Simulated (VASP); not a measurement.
Wanted: the native input for a VASP 6.6.1 run.

- Task: single point
- Functional: LDA
- Potentials or basis: VASP PAW LDA potentials, release 64 (Al, N)
- Cutoff: 600 eV
- k mesh: 10 × 10 × 10
- Occupations: gaussian, width 0.1 eV
- Spin: no spin polarisation
- Dipole correction: no
- Further INCAR settings: ALGO = Normal; EDIFF = 1e-06; NBANDS = 19

The structure of Al5N lies in POSCAR:

```
Al5N
1.0
    0.0000000000      3.6605553704      3.6605553704
    3.6605553704      0.0000000000      3.6605553704
    3.6605553704      3.6605553704      0.0000000000
Al N
5 1
Direct
    0.1248169685      0.1248169685      0.6255490945
    0.1248169685      0.6255490945      0.1248169685
    0.7500000000      0.7500000000      0.7500000000
    0.1248169685      0.1248169685      0.1248169685
    0.6255490945      0.1248169685      0.1248169685
    0.5000000000      0.5000000000      0.5000000000
```

The input as run:

INCAR

```
PREC = Accurate
ENCUT = 600
EDIFF = 1E-6
ISMEAR = 0
SIGMA = 0.1
LREAL = F
LASPH = T
NELM = 120
ALGO = Normal
ISIF = 2
LWAVE = F
LCHARG = F
NBANDS = 19
GGA_COMPAT = F
```

KPOINTS

```
Automatic mesh
0
Gamma
  10 10 10
```

Potentials or basis: VASP PAW LDA potentials, release 64 (Al, N).

Command:

```bash
$ cat potpaw_LDA.64/Al/POTCAR potpaw_LDA.64/N/POTCAR > POTCAR
$ mpirun -np 1 vasp_std > vasp.out
```

It gave:

```
Pressure               : -3.6 GPa
Largest force          : 0.005 eV/Å
Band gap on the k mesh : zero (bands 10 and 11 overlap by 1.94 eV)
```

Caveat: the cell stands under tension.

It took 74 s on 1 thread of Intel Xeon 8481C, with other jobs on the host, peak memory 0.25 GiB.
